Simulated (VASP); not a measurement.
# CdTe (F-43m) in VASP: relaxation of cell and atoms with LDA

Aim: the relaxation of cell and atoms of CdTe with LDA.

Everything below comes from runs of VASP 6.6.1. Logs are shortened: lines on timing, memory, paths and dates and some standing lists are left out, and cuts for length are marked.

## (1) The cell of the first run

It takes space group F-43m (No. 216, cubic). The conventional cell has a = 6.564 Å, b = 6.564 Å, c = 6.564 Å, α = 90.00°, β = 90.00°, γ = 90.00°. Within 3.7 Å of Cd (site symmetry -43m) lie 4 Te at 2.84 Å. Te (site symmetry -43m) has 4 Cd at 2.84 Å within 3.7 Å.

## (2) Relaxation of cell and atoms, LDA

INCAR

```
PREC = Accurate
ENCUT = 500
EDIFF = 1E-7
ISMEAR = 0
SIGMA = 0.02
LREAL = F
LASPH = T
NELM = 120
ALGO = Normal
ISIF = 3
LWAVE = F
LCHARG = F
IBRION = 2
NSW = 100
EDIFFG = -0.002
GGA_COMPAT = F
NELMIN = 4
```

KPOINTS

```
Automatic mesh
0
Gamma
  10 10 10
```

POSCAR

```
CdTe
1.0
    0.0000000000      3.2821135600      3.2821135600
    3.2821135600      0.0000000000      3.2821135600
    3.2821135600      3.2821135600      0.0000000000
Cd Te
1 1
Direct
    0.0000000000      0.0000000000      0.0000000000
    0.7500000000      0.7500000000      0.7500000000
```

Potentials or basis: VASP PAW LDA potentials, release 64 (Cd, Te).

Run with:

```sh
$ cat potpaw_LDA.64/Cd/POTCAR potpaw_LDA.64/Te/POTCAR > POTCAR
$ mpirun -np 1 vasp_std > vasp.out
```

OUTCAR:

```text
PREC = Accurate
   ENCUT = 500
   EDIFF = 1E-7
   ISMEAR = 0
   LREAL = F
   LASPH = T
   NELM = 120
   ISIF = 3
   IBRION = 2
   NSW = 100
   EDIFFG = -0.002
   NELMIN = 4

 ion  position               nearest neighbor table
   1  0.000  0.000  0.000-   2 2.84   2 2.84   2 2.84   2 2.84
   2  0.750  0.750  0.750-   1 2.84   1 2.84   1 2.84   1 2.84

  LATTYP: Found a face centered cubic cell.
 ALAT       =     6.5642271200

  Lattice vectors:

 A1 = (   0.0000000000,   3.2821135600,   3.2821135600)
 A2 = (   3.2821135600,   0.0000000000,   3.2821135600)
 A3 = (   3.2821135600,   3.2821135600,   0.0000000000)

Analysis of symmetry for initial positions (statically):
=====================================================================
 Subroutine PRICEL returns:
 Original cell was already a primitive cell.

 Routine SETGRP: Setting up the symmetry group for a
 face centered cubic supercell.

 Subroutine GETGRP returns: Found 24 space group operations
 (whereof 24 operations were pure point group operations)
 out of a pool of 48 trial point group operations.

The static configuration has the point symmetry T_d .

Analysis of symmetry for dynamics (positions and initial velocities):
=====================================================================
 Subroutine PRICEL returns:
 Original cell was already a primitive cell.

 Routine SETGRP: Setting up the symmetry group for a
 face centered cubic supercell.

 Subroutine GETGRP returns: Found 24 space group operations
 (whereof 24 operations were pure point group operations)
 out of a pool of 48 trial point group operations.

The dynamic configuration has the point symmetry T_d .

 Subroutine INISYM returns: Found 24 space group operations
 (whereof 24 operations are pure point group operations),
 and found     1 'primitive' translations

----------------------------------------------------------------------------------------

                                     Primitive cell

  volume of cell :      70.7116

  direct lattice vectors                    reciprocal lattice vectors
     0.000000000  3.282113560  3.282113560    -0.152340859  0.152340859  0.152340859
     3.282113560  0.000000000  3.282113560     0.152340859 -0.152340859  0.152340859
     3.282113560  3.282113560  0.000000000     0.152340859  0.152340859 -0.152340859

  length of vectors
     4.641609510  4.641609510  4.641609510     0.263862108  0.263862108  0.263862108

  position of ions in fractional coordinates (direct lattice)
     0.000000000  0.000000000  0.000000000
     0.750000000  0.750000000  0.750000000

  ion indices of the primitive-cell ions
   primitive index   ion index
                 1           1
                 2           2

----------------------------------------------------------------------------------------

 KPOINTS: Automatic mesh

Automatic generation of k-mesh.
 Grid dimensions read from file:
 generate k-points for:   10   10   10

 Generating k-lattice:

  Cartesian coordinates                     Fractional coordinates (reciprocal lattice)
    -0.015234086  0.015234086  0.015234086     0.100000000  0.000000000  0.000000000
     0.015234086 -0.015234086  0.015234086     0.000000000  0.100000000  0.000000000
     0.015234086  0.015234086 -0.015234086     0.000000000  0.000000000  0.100000000

  Length of vectors
     0.026386211  0.026386211  0.026386211

  Shift w.r.t. Gamma in fractional coordinates (k-lattice)
     0.000000000  0.000000000  0.000000000

 Subroutine IBZKPT returns following result:
 ===========================================

 Found     47 irreducible k-points:

 Following reciprocal coordinates:
            Coordinates               Weight
  0.000000  0.000000  0.000000      1.000000
  0.100000  0.000000  0.000000      8.000000
  0.200000  0.000000  0.000000      8.000000
  0.300000  0.000000  0.000000      8.000000
  0.400000  0.000000  0.000000      8.000000
  0.500000  0.000000  0.000000      4.000000
[... 16 lines left out ...]
  0.300000  0.300000  0.000000      6.000000
  0.400000  0.300000  0.000000     24.000000
 [... further k-points ...]
   k-points           NKPTS =     47   k-points in BZ     NKDIM =     47   number of bands    NBANDS=     13
   number of dos      NEDOS =    301   number of ions     NIONS =      2
   total plane-waves  NPLWV =  46656
   dimension x,y,z NGX =    36 NGY =   36 NGZ =   36
   dimension x,y,z NGXF=    72 NGYF=   72 NGZF=   72
   ions per type =               1   1
   NGX,Y,Z   is equivalent  to a cutoff of  12.89, 12.89, 12.89 a.u.
   NGXF,Y,Z  is equivalent  to a cutoff of  25.79, 25.79, 25.79 a.u.
 SYSTEM =  unknown system
   PREC   = accura    normal or accurate (medium, high low for compatibility)
   ISTART =      0    job   : 0-new  1-cont  2-samecut
   ICHARG =      2    charge: 1-file 2-atom 10-const
   ISPIN  =      1    spin polarized calculation?
   LNONCOLLINEAR =      F non collinear calculations
   LSORBIT =      F    spin-orbit coupling
   LASPH  =      T    aspherical Exc in radial PAW
   ENCUT  =  500.0 eV  36.75 Ry    6.06 a.u.   8.46  8.46  8.46*2*pi/ulx,y,z
   NELM   =    120;   NELMIN=  4; NELMDL= -5     # of ELM steps
   EDIFF  = 0.1E-06   stopping-criterion for ELM
   LREAL  =      F    real-space projection
   EDIFFG = -.2E-02   stopping-criterion for IOM
   NSW    =    100    number of steps for IOM
   IBRION =      2    ionic relax: 0-MD 1-quasi-New 2-CG
   NFREE  =      1    steps in history (QN), initial steepest desc. (CG)
   ISIF   =      3    stress and relaxation
   ISYM   =      2    0-nonsym 1-usesym 2-fastsym
   POTIM  = 0.5000    time-step for ionic-motion
   TEBEG  =    0.0;   TEEND  =   0.0 temperature during run
   PSTRESS=    0.0 pullay stress
   NELECT =      18.0000    total number of electrons
   NUPDOWN=      -1.0000    fix difference up-down
   EMIN   =  10.00;   EMAX   =-10.00  energy-range for DOS
   EFERMI =   0.00;   METHOD = LEGACY
   ISMEAR =     0;   SIGMA  =   0.02  broadening in eV -4-tet -1-fermi 0-gaus
   EFERMI_NEDOS =   21; number of points for ismear=-14 and -15
   IALGO  =     38    algorithm
   IMIX   =      4    mixing-type and parameters
     AMIX     =   0.40;   BMIX     =  1.00
     AMIX_MAG =   1.60;   BMIX_MAG =  1.00
  volume/ion in A,a.u.               =      35.36       238.59
  Fermi-wavevector in a.u.,A,eV,Ry     =   1.037533  1.960654 14.646338  1.076475
  Thomas-Fermi vector in A             =   2.171976
   LORBIT       =      0    0 simple, 1 ext, 2 COOP (PROOUT), +10 PAW based schemes
   GGA     = CA    functional components
   LHFCALC =     F    Hartree Fock is set to
   AEXX    =    0.0000 exact exchange contribution
   IVDW    =     0    specifies the selected vdW correction
   LEPSILON=     F    determine dielectric tensor
   LRPA    =     F    only Hartree local field effects (RPA)
 conjugate gradient relaxation of ions
 non-spin polarized calculation
 Gauss-broadening in eV      SIGMA  =   0.02
  energy-cutoff  :      500.00
  volume of cell :       70.71
 maximum number of plane-waves:      1823
 NGX is ok and might be reduce to    36

--------------------------------------- Ionic step        1  -------------------------------------------

 number of electron      18.0000006 magnetization

 Free energy of the ion-electron system (eV)
  ---------------------------------------------------
  ext. energy  EPLUGINS =         0.00000000
  ---------------------------------------------------
  free energy    TOTEN  =        -6.01320158 eV

  energy without entropy =       -6.01320158  energy(sigma->0) =       -6.01320158

------------------------ aborting loop because EDIFF is reached ----------------------------------------

  FORCE on cell =-STRESS in cart. coord.  units (eV):
  Direction    XX          YY          ZZ          XY          YZ          ZX
  --------------------------------------------------------------------------------------
  -------------------------------------------------------------------------------------
  Total       -1.1489140     -1.1489140     -1.1489140     -0.0000000     -0.0000000      0.0000000
  in kB      -26.0319858    -26.0319858    -26.0319858     -0.0000000     -0.0000000      0.0000000
  external PRESSURE =     -26.0319858 kB  Pullay stress =       0.0000000 kB

 VOLUME and BASIS-vectors are now :
 -----------------------------------------------------------------------------
  energy-cutoff  :      500.00
  volume of cell :       70.71
      direct lattice vectors                 reciprocal lattice vectors
     0.000000000  3.282113560  3.282113560    -0.152340859  0.152340859  0.152340859
     3.282113560  0.000000000  3.282113560     0.152340859 -0.152340859  0.152340859
     3.282113560  3.282113560  0.000000000     0.152340859  0.152340859 -0.152340859
[... 37 lines left out ...]
 POSITION                                       TOTAL-FORCE (eV/Angst)
 -----------------------------------------------------------------------------------
      6.38231      6.38231      6.38231        -0.000000     -0.000000     -0.000000
      4.78673      4.78673      4.78673         0.000000      0.000000      0.000000
 -----------------------------------------------------------------------------------
    total drift:                               -0.000000     -0.000000     -0.000000

  FREE ENERGIE OF THE ION-ELECTRON SYSTEM (eV)
  ---------------------------------------------------
  free  energy   TOTEN  =        -6.0490879240 eV

  energy  without entropy=       -6.0490879240  energy(sigma->0) =       -6.04908792

--------------------------------------- Ionic step        3  -------------------------------------------

 number of electron      17.9999994 magnetization

 Free energy of the ion-electron system (eV)
  ---------------------------------------------------
  ext. energy  EPLUGINS =         0.00000000
  ---------------------------------------------------
  free energy    TOTEN  =        -6.05226806 eV

  energy without entropy =       -6.05226806  energy(sigma->0) =       -6.05226806

 E-fermi :   2.5617     XC(G=0):  -9.0678

 val. band max:        2.4161660715   @ k =   0.0000   0.0000   0.0000
 cond. band min:       3.0540747034   @ k =   0.0000   0.0000   0.0000
 fundamental gap:      0.6379086319
 Fermi energy:         2.5616892220

 k-point     1 :       0.0000    0.0000    0.0000
  band No.  band energies     occupation
      1      -8.9883      2.00000
      2      -5.9753      2.00000
      3      -5.9753      2.00000
      4      -5.9753      2.00000
      5      -5.6899      2.00000
      6      -5.6899      2.00000
      7       2.4162      2.00000
      8       2.4162      2.00000
      9       2.4162      2.00000
     10       3.0541      0.00000
     11       6.8984      0.00000
     12       6.8984      0.00000
     13       6.8984      0.00000

 k-point     2 :       0.1000    0.0000    0.0000
  band No.  band energies     occupation
      1      -8.9472      2.00000
      2      -5.9674      2.00000
      3      -5.9674      2.00000
      4      -5.9466      2.00000
      5      -5.6906      2.00000
      6      -5.6906      2.00000
      7       1.4279      2.00000
      8       2.3176      2.00000
      9       2.3176      2.00000
     10       3.8078      0.00000
     11       6.8492      0.00000
[... 339 lines left out ...]
 k-point    24 :       0.4000    0.3000    0.0000
  band No.  band energies     occupation
      1      -8.5311      2.00000
      2      -5.8510      2.00000
      3      -5.8400      2.00000
      4      -5.7802      2.00000
      5      -5.6653      2.00000
      6      -5.4301      2.00000
      7      -1.4298      2.00000
      8       0.5984      2.00000
      9       0.7913      2.00000
     10       5.1169      0.00000
     11       5.6193      0.00000
     12       9.0739      0.00000
     13       9.8244      0.00000

 [... further k-points ...]

------------------------ aborting loop because EDIFF is reached ----------------------------------------

  FORCE on cell =-STRESS in cart. coord.  units (eV):
  Direction    XX          YY          ZZ          XY          YZ          ZX
  --------------------------------------------------------------------------------------
  -------------------------------------------------------------------------------------
  Total        0.0003486      0.0003486      0.0003486     -0.0000000      0.0000000     -0.0000000
  in kB        0.0084384      0.0084384      0.0084384     -0.0000000      0.0000000     -0.0000000
  external PRESSURE =       0.0084384 kB  Pullay stress =       0.0000000 kB

 VOLUME and BASIS-vectors are now :
 -----------------------------------------------------------------------------
  energy-cutoff  :      500.00
  volume of cell :       66.18
      direct lattice vectors                 reciprocal lattice vectors
    -0.000000000  3.210485495  3.210485495    -0.155739685  0.155739685  0.155739685
     3.210485495 -0.000000000  3.210485495     0.155739685 -0.155739685  0.155739685
     3.210485495  3.210485495 -0.000000000     0.155739685  0.155739685 -0.155739685

 POSITION                                       TOTAL-FORCE (eV/Angst)
 -----------------------------------------------------------------------------------
      0.00000      0.00000      0.00000        -0.000000     -0.000000     -0.000000
      4.81573      4.81573      4.81573         0.000000      0.000000      0.000000
 -----------------------------------------------------------------------------------
    total drift:                               -0.000000     -0.000000     -0.000000

  FREE ENERGIE OF THE ION-ELECTRON SYSTEM (eV)
  ---------------------------------------------------
  free  energy   TOTEN  =        -6.0522680589 eV

  energy  without entropy=       -6.0522680589  energy(sigma->0) =       -6.05226806

 reached required accuracy - stopping structural energy minimisation
```

It took 2.9 min on 1 thread of Intel Xeon (Emerald Rapids), shared host; peak memory 0.2 GiB.

Results:

```
Free energy                           : -6.0523 eV
Relaxed volume                        : 33.09 Å³/atom
Relaxed cell                          : a = 4.540 Å, b = 4.540 Å, c = 4.540 Å, α = 60.00°, β = 60.00°, γ = 60.00°
Space group after relaxing (to 0.1 Å) : F-43m (No. 216)
Energy gained by relaxing             : 19.5 meV/atom
Ionic steps                           : 3
Pressure after relaxing               : 0.0 GPa
Band gap on the k mesh                : 0.64 eV
```

The path:
```
step  energy change (eV)  largest force (eV/Å)  pressure (GPa)  volume (Å³)
   1              0.0000                0.0000           -2.60        70.71
   2             -0.0359                0.0000            0.87        64.99
   3             -0.0391                0.0000            0.00        66.18
```

Final structure:
```
Cd Te
1.0
     0.00000    3.21049    3.21049
     3.21049    0.00000    3.21049
     3.21049    3.21049    0.00000
Cd Te
1 1
Direct
  0.00000 0.00000 0.00000
  0.75000 0.75000 0.75000
```

Caveat: semilocal functionals underestimate gaps, and a narrow one can read as zero; spin-orbit coupling is left out, which moves the levels of the heavy elements.
